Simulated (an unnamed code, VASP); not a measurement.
## Li4NbO4: VASP beside the unnamed code

```xyz
9
Lattice="-3.8164 3.8164 1.6309 3.8164 -3.8164 1.6309 3.8164 3.8164 -1.6309" Properties=species:S:1:pos:R:3 pbc="T T T"
Li    1.2027    2.5598    0.0000
Li   -1.2566    2.6137    1.6309
Li    5.0730    1.2027    0.0000
Li    2.6137    1.2566    1.6309
Nb    0.0000    0.0000    0.0000
O     0.6024    5.7940    0.0000
O     1.9776    3.2140    1.6309
O     1.8388    0.6024    0.0000
O     3.2140   -1.9776    1.6309
```

Alike in both runs: functional PBEsol; k mesh 6 × 6 × 6; occupations gaussian, width 0.1 eV; no spin polarisation.

The unnamed code relaxed the structure, and its values are those at the end. VASP's run is a single point on that final structure, the one shown.

```csv
,VASP,unnamed code
version,VASP 6.6.1,unnamed code
potentials or method,"VASP PAW PBE potentials, release 64 (Li_sv, Nb_sv, O)","scalar-relativistic, plane waves, PAW"
plane-wave cutoff (eV),750,420
valence electrons in the cell,49,49
```

The unnamed code gave:

```
pressure (GPa)                     : -0.3
rms of the force components (eV/Å) : 0.022
```

Estimate VASP's values.

pressure (GPa): -0.3; rms of the force components (eV/Å): 0.015.

VASP's potentials were made for PBE, not for PBEsol, and the unnamed code warns of the same on its side.

Run times:

- unnamed code: 6.8 s of wall time on 4 threads of an Arm Neoverse V2, started by `dft run input.yaml --threads 4 --pin off --max-ram 8192MiB --backend cpu --events-out ev --progress --plain --runs-dir out`.

Each time is that of a single run on a shared host, so it is rough. The unnamed code's time covers its whole relaxation, of 4 steps. The unnamed code was a development build. These times show the scale of the cost.
